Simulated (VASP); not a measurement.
A run of VASP 6.6.1 is set up as follows.

Contents of POSCAR:

```
Ni
1.0
    0.0000000000      1.7691500000      1.7691500000
    1.7691500000      0.0000000000      1.7691500000
    1.7691500000      1.7691500000      0.0000000000
Ni
1
Direct
    0.0000000000      0.0000000000      0.0000000000
```

The input INCAR.step1:

```
SYSTEM = Ni
  PREC = Accurate
  ENCUT = 660
  ISMEAR = -1
  SIGMA = 0.01
  LREAL = .FALSE.
  LASPH = .TRUE.
  NELM = 200
  ISPIN = 2
  MAGMOM = 2
  LMAXMIX = 4
  NBANDS = 15
  GGA = PE
  ALGO = Normal
  EDIFF = 1E-5
  LWAVE = .TRUE.
  LCHARG = .FALSE.
  GGA_COMPAT = .FALSE.
```

Contents of INCAR.step2:

```
SYSTEM = Ni
  PREC = Accurate
  ENCUT = 660
  EDIFF = 1E-6
  ISMEAR = -1
  SIGMA = 0.01
  LREAL = .FALSE.
  LASPH = .TRUE.
  NELM = 200
  ALGO = Normal
  ISIF = 2
  LWAVE = .FALSE.
  LCHARG = .FALSE.
  ISPIN = 2
  MAGMOM = 2
  LORBIT = 11
  LMAXMIX = 4
  METAGGA = R2SCAN
  LMIXTAU = .TRUE.
  NBANDS = 15
  ISTART = 1
  GGA_COMPAT = .FALSE.
```

The input KPOINTS:

```
Automatic mesh
0
G
  12 12 12
  0 0 0
```

Potentials or basis: VASP PAW PBE potentials, release 64 (Ni).

Run with:

```sh
$ cat potpaw_PBE.64/Ni/POTCAR > POTCAR
$ cp INCAR.step1 INCAR
$ mpirun -np 1 vasp_std > vasp.out
$ cp INCAR.step2 INCAR
$ mpirun -np 1 vasp_std > vasp.out
```

Estimate the pressure.

-9.6 GPa.

Estimate the net moment.

0.75 μB per cell.

Caveat: the cell stands under tension; the PAW data sets were made with another functional, which shifts forces and pressure a little.

The r2SCAN single point behind this took 1.7 min (wall time) on one MPI rank of Intel Xeon 8481C. The host was shared, so the time is rough.
